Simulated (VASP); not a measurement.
# BaZrO3 (Pm-3m) in VASP: single point with PBE

Aim: the single point of BaZrO3 with PBE.

Everything below comes from runs of VASP 6.6.1. Logs are shortened: lines on timing, memory, paths and dates and some standing lists are left out, and cuts for length are marked.

### 1 The cell of the first run

Symmetry: Pm-3m, No. 221, cubic system. The conventional cell has a = 4.227 Å, b = 4.227 Å, c = 4.227 Å, α = 90.00°, β = 90.00°, γ = 90.00°. Ba (site symmetry m-3m) has 12 O at 2.99 Å and 8 Zr at 3.66 Å within 3.9 Å. Zr (site symmetry m-3m) has 6 O at 2.11 Å within 2.8 Å. O (site symmetry 4/mmm) has 2 Zr at 2.11 Å within 2.8 Å.

### 2 Single point, PBE

The input, INCAR:

```
SYSTEM = BaZrO3
PREC = Accurate
ENCUT = 600
EDIFF = 1E-6
ISMEAR = 0
SIGMA = 0.02
LREAL = .FALSE.
LASPH = .TRUE.
NELM = 120
ALGO = Normal
ISIF = 2
LWAVE = .FALSE.
LCHARG = .FALSE.
GGA = PE
NBANDS = 28
GGA_COMPAT = .FALSE.
```

The input, KPOINTS:

```
Automatic mesh
0
G
  6 6 6
  0 0 0
```

The input, POSCAR:

```
BaZrO3
1.0
    4.2272125058      0.0000000000      0.0000000000
    0.0000000000      4.2272125058      0.0000000000
    0.0000000000      0.0000000000      4.2272125058
Ba Zr O
1 1 3
Direct
    0.0000000000      0.0000000000      0.0000000000
    0.5000000000      0.5000000000      0.5000000000
    0.5000000000      0.5000000000      0.0000000000
    0.0000000000      0.5000000000      0.5000000000
    0.5000000000      0.0000000000      0.5000000000
```

Potentials or basis: VASP PAW PBE potentials, release 64 (Ba_sv, Zr_sv, O).

Command:

```
$ cat potpaw_PBE.64/Ba_sv/POTCAR potpaw_PBE.64/Zr_sv/POTCAR potpaw_PBE.64/O/POTCAR > POTCAR
$ mpirun -np 1 vasp_std > vasp.out
```

OUTCAR:

```text
SYSTEM = BaZrO3
   PREC = Accurate
   ENCUT = 600
   EDIFF = 1E-6
   ISMEAR = 0
   LREAL = .FALSE.
   LASPH = .TRUE.
   NELM = 120
   ISIF = 2
   GGA = PE

 ion  position               nearest neighbor table
   1  0.000  0.000  0.000-   3 2.99   4 2.99   5 2.99   4 2.99   5 2.99   3 2.99   4 2.99   4 2.99
                             3 2.99   5 2.99   5 2.99   3 2.99   2 3.66   2 3.66   2 3.66   2 3.66
   2  0.500  0.500  0.500-   3 2.11   4 2.11   5 2.11   3 2.11   5 2.11   4 2.11   1 3.66   1 3.66
                             1 3.66   1 3.66   1 3.66   1 3.66   1 3.66   1 3.66
   3  0.500  0.500  0.000-   2 2.11   2 2.11   1 2.99   1 2.99   1 2.99   1 2.99
   4  0.000  0.500  0.500-   2 2.11   2 2.11   1 2.99   1 2.99   1 2.99   1 2.99
   5  0.500  0.000  0.500-   2 2.11   2 2.11   1 2.99   1 2.99   1 2.99   1 2.99

  LATTYP: Found a simple cubic cell.
 ALAT       =     4.2272125058

  Lattice vectors:

 A1 = (   4.2272125058,   0.0000000000,   0.0000000000)
 A2 = (   0.0000000000,   4.2272125058,   0.0000000000)
 A3 = (   0.0000000000,   0.0000000000,   4.2272125058)

Analysis of symmetry for initial positions (statically):
=====================================================================
 Subroutine PRICEL returns:
 Original cell was already a primitive cell.

 Routine SETGRP: Setting up the symmetry group for a
 simple cubic supercell.

 Subroutine GETGRP returns: Found 48 space group operations
 (whereof 48 operations were pure point group operations)
 out of a pool of 48 trial point group operations.

The static configuration has the point symmetry O_h .

Analysis of symmetry for dynamics (positions and initial velocities):
=====================================================================
 Subroutine PRICEL returns:
 Original cell was already a primitive cell.

 Routine SETGRP: Setting up the symmetry group for a
 simple cubic supercell.

 Subroutine GETGRP returns: Found 48 space group operations
 (whereof 48 operations were pure point group operations)
 out of a pool of 48 trial point group operations.

The dynamic configuration has the point symmetry O_h .

 Subroutine INISYM returns: Found 48 space group operations
 (whereof 48 operations are pure point group operations),
 and found     1 'primitive' translations

----------------------------------------------------------------------------------------

                                     Primitive cell

  volume of cell :      75.5374

  direct lattice vectors                    reciprocal lattice vectors
     4.227212506  0.000000000  0.000000000     0.236562510  0.000000000  0.000000000
     0.000000000  4.227212506  0.000000000     0.000000000  0.236562510  0.000000000
     0.000000000  0.000000000  4.227212506     0.000000000  0.000000000  0.236562510

  length of vectors
     4.227212506  4.227212506  4.227212506     0.236562510  0.236562510  0.236562510

  position of ions in fractional coordinates (direct lattice)
     0.000000000  0.000000000  0.000000000
     0.500000000  0.500000000  0.500000000
     0.500000000  0.500000000  0.000000000
     0.000000000  0.500000000  0.500000000
     0.500000000  0.000000000  0.500000000

  ion indices of the primitive-cell ions
   primitive index   ion index
                 1           1
                 2           2
                 3           3
                 4           4
                 5           5

----------------------------------------------------------------------------------------

 KPOINTS: Automatic mesh

Automatic generation of k-mesh.
 Grid dimensions read from file:
 generate k-points for:    6    6    6

 Generating k-lattice:

  Cartesian coordinates                     Fractional coordinates (reciprocal lattice)
     0.039427085  0.000000000  0.000000000     0.166666667  0.000000000  0.000000000
     0.000000000  0.039427085  0.000000000     0.000000000  0.166666667  0.000000000
     0.000000000  0.000000000  0.039427085     0.000000000  0.000000000  0.166666667

  Length of vectors
     0.039427085  0.039427085  0.039427085

  Shift w.r.t. Gamma in fractional coordinates (k-lattice)
     0.000000000  0.000000000  0.000000000

 Subroutine IBZKPT returns following result:
 ===========================================

 Found     20 irreducible k-points:

 Following reciprocal coordinates:
            Coordinates               Weight
  0.000000  0.000000  0.000000      1.000000
  0.166667  0.000000  0.000000      6.000000
  0.333333  0.000000  0.000000      6.000000
  0.500000  0.000000  0.000000      3.000000
  0.166667  0.166667  0.000000     12.000000
  0.333333  0.166667  0.000000     24.000000
[... 12 lines left out ...]
  0.500000  0.500000  0.333333      6.000000
  0.500000  0.500000  0.500000      1.000000
   k-points           NKPTS =     20   k-points in BZ     NKDIM =     20   number of bands    NBANDS=     28
   number of dos      NEDOS =    301   number of ions     NIONS =      5
   total plane-waves  NPLWV =  46656
   dimension x,y,z NGX =    36 NGY =   36 NGZ =   36
   dimension x,y,z NGXF=    72 NGYF=   72 NGZF=   72
   ions per type =               1   1   3
   NGX,Y,Z   is equivalent  to a cutoff of  14.16, 14.16, 14.16 a.u.
   NGXF,Y,Z  is equivalent  to a cutoff of  28.32, 28.32, 28.32 a.u.
 SYSTEM =  BaZrO3
   PREC   = accura    normal or accurate (medium, high low for compatibility)
   ISTART =      0    job   : 0-new  1-cont  2-samecut
   ICHARG =      2    charge: 1-file 2-atom 10-const
   ISPIN  =      1    spin polarized calculation?
   LNONCOLLINEAR =      F non collinear calculations
   LSORBIT =      F    spin-orbit coupling
   LASPH  =      T    aspherical Exc in radial PAW
   ENCUT  =  600.0 eV  44.10 Ry    6.64 a.u.   8.44  8.44  8.44*2*pi/ulx,y,z
   NELM   =    120;   NELMIN=  2; NELMDL= -5     # of ELM steps
   EDIFF  = 0.1E-05   stopping-criterion for ELM
   LREAL  =      F    real-space projection
   EDIFFG = 0.1E-04   stopping-criterion for IOM
   NSW    =      0    number of steps for IOM
   IBRION =     -1    ionic relax: 0-MD 1-quasi-New 2-CG
   NFREE  =      0    steps in history (QN), initial steepest desc. (CG)
   ISIF   =      2    stress and relaxation
   ISYM   =      2    0-nonsym 1-usesym 2-fastsym
   POTIM  = 0.5000    time-step for ionic-motion
   TEBEG  =    0.0;   TEEND  =   0.0 temperature during run
   PSTRESS=    0.0 pullay stress
   NELECT =      40.0000    total number of electrons
   NUPDOWN=      -1.0000    fix difference up-down
   EMIN   =  10.00;   EMAX   =-10.00  energy-range for DOS
   EFERMI =   0.00;   METHOD = LEGACY
   ISMEAR =     0;   SIGMA  =   0.02  broadening in eV -4-tet -1-fermi 0-gaus
   EFERMI_NEDOS =   21; number of points for ismear=-14 and -15
   IALGO  =     38    algorithm
   IMIX   =      4    mixing-type and parameters
     AMIX     =   0.40;   BMIX     =  1.00
     AMIX_MAG =   1.60;   BMIX_MAG =  1.00
  volume/ion in A,a.u.               =      15.11       101.95
  Fermi-wavevector in a.u.,A,eV,Ry     =   1.324466  2.502877 23.867471  1.754210
  Thomas-Fermi vector in A             =   2.453998
   LORBIT       =      0    0 simple, 1 ext, 2 COOP (PROOUT), +10 PAW based schemes
   GGA     = PE    functional components
   LHFCALC =     F    Hartree Fock is set to
   AEXX    =    0.0000 exact exchange contribution
   IVDW    =     0    specifies the selected vdW correction
   LEPSILON=     F    determine dielectric tensor
   LRPA    =     F    only Hartree local field effects (RPA)
 non-spin polarized calculation
 Gauss-broadening in eV      SIGMA  =   0.02
  energy-cutoff  :      600.00
  volume of cell :       75.54
 maximum number of plane-waves:      2560
 NGX is ok and might be reduce to    36
   NGX = 17   NGY = 17   NGZ = 17

 number of electron      40.0000022 magnetization

 Free energy of the ion-electron system (eV)
  ---------------------------------------------------
  ext. energy  EPLUGINS =         0.00000000
  ---------------------------------------------------
  free energy    TOTEN  =       -41.73101571 eV

  energy without entropy =      -41.73101571  energy(sigma->0) =      -41.73101571

 E-fermi :   3.7982     XC(G=0): -10.6424

 val. band max:        3.6073431945   @ k =   0.5000   0.5000   0.5000
 cond. band min:       6.7405379198   @ k =   0.0000   0.0000   0.0000
 fundamental gap:      3.1331947253
 Fermi energy:         3.7981973007

 k-point     1 :       0.0000    0.0000    0.0000
  band No.  band energies     occupation
      1     -43.5717      2.00000
      2     -21.7869      2.00000
      3     -21.6991      2.00000
      4     -21.6991      2.00000
      5     -21.6991      2.00000
      6     -12.7192      2.00000
[... 20 lines left out ...]
     27      10.7869      0.00000
     28      10.7869      0.00000

 k-point     2 :       0.1667    0.0000    0.0000
  band No.  band energies     occupation
      1     -43.5710      2.00000
      2     -21.8704      2.00000
      3     -21.6976      2.00000
      4     -21.6976      2.00000
      5     -21.6585      2.00000
      6     -12.7189      2.00000
[... 20 lines left out ...]
     27      10.7874      0.00000
     28      11.6178      0.00000

 k-point     3 :       0.3333    0.0000    0.0000
  band No.  band energies     occupation
      1     -43.5696      2.00000
      2     -21.9937      2.00000
      3     -21.6946      2.00000
      4     -21.6946      2.00000
      5     -21.6170      2.00000
      6     -12.8078      2.00000
[... 20 lines left out ...]
     27      11.0938      0.00000
     28      11.1894      0.00000

 k-point     4 :       0.5000    0.0000    0.0000
  band No.  band energies     occupation
      1     -43.5688      2.00000
      2     -22.0490      2.00000
      3     -21.6931      2.00000
      4     -21.6931      2.00000
      5     -21.6006      2.00000
      6     -12.8605      2.00000
[... 454 lines left out ...]
     27      11.7146      0.00000
     28      12.3849      0.00000

 k-point    19 :       0.5000    0.5000    0.3333
  band No.  band energies     occupation
      1     -43.5639      2.00000
      2     -21.9070      2.00000
      3     -21.9070      2.00000
      4     -21.8526      2.00000
      5     -21.6810      2.00000
      6     -11.8369      2.00000
[... 20 lines left out ...]
     27      11.9691      0.00000
     28      12.7003      0.00000

 k-point    20 :       0.5000    0.5000    0.5000
  band No.  band energies     occupation
      1     -43.5632      2.00000
      2     -21.9050      2.00000
      3     -21.9050      2.00000
      4     -21.9050      2.00000
      5     -21.6729      2.00000
      6     -11.5784      2.00000
[... 20 lines left out ...]
     27      12.5844      0.00000
     28      12.5844      0.00000

------------------------ aborting loop because EDIFF is reached ----------------------------------------

  FORCE on cell =-STRESS in cart. coord.  units (eV):
  Direction    XX          YY          ZZ          XY          YZ          ZX
  --------------------------------------------------------------------------------------
  -------------------------------------------------------------------------------------
  Total        0.3711380      0.3711380      0.3711380     -0.0000000      0.0000000      0.0000000
  in kB        7.8719766      7.8719766      7.8719766     -0.0000000      0.0000000      0.0000000
  external PRESSURE =       7.8719766 kB  Pullay stress =       0.0000000 kB

 VOLUME and BASIS-vectors are now :
 -----------------------------------------------------------------------------
  energy-cutoff  :      600.00
  volume of cell :       75.54
      direct lattice vectors                 reciprocal lattice vectors
     4.227212506  0.000000000  0.000000000     0.236562510  0.000000000  0.000000000
     0.000000000  4.227212506  0.000000000     0.000000000  0.236562510  0.000000000
     0.000000000  0.000000000  4.227212506     0.000000000  0.000000000  0.236562510

 POSITION                                       TOTAL-FORCE (eV/Angst)
 -----------------------------------------------------------------------------------
      0.00000      0.00000      0.00000         0.000000      0.000000      0.000000
      2.11361      2.11361      2.11361         0.000000      0.000000      0.000000
      2.11361      2.11361      0.00000         0.000000      0.000000      0.000000
      0.00000      2.11361      2.11361         0.000000      0.000000      0.000000
      2.11361      0.00000      2.11361         0.000000      0.000000      0.000000
 -----------------------------------------------------------------------------------
    total drift:                                0.000000      0.000000      0.000000

  FREE ENERGIE OF THE ION-ELECTRON SYSTEM (eV)
  ---------------------------------------------------
  free  energy   TOTEN  =       -41.7310157087 eV

  energy  without entropy=      -41.7310157087  energy(sigma->0) =      -41.73101571
```

Wall time 39 s (1 thread of Intel Xeon (Emerald Rapids), shared host); peak memory 0.23 GiB.

Results:

```
Free energy            : -41.7310 eV
Pressure               : 0.8 GPa
Band gap on the k mesh : 3.13 eV (least direct gap 3.38 eV)
```

Caveat: spin-orbit coupling is left out, which moves the levels of the heavy elements. A k mesh can miss the band edges.
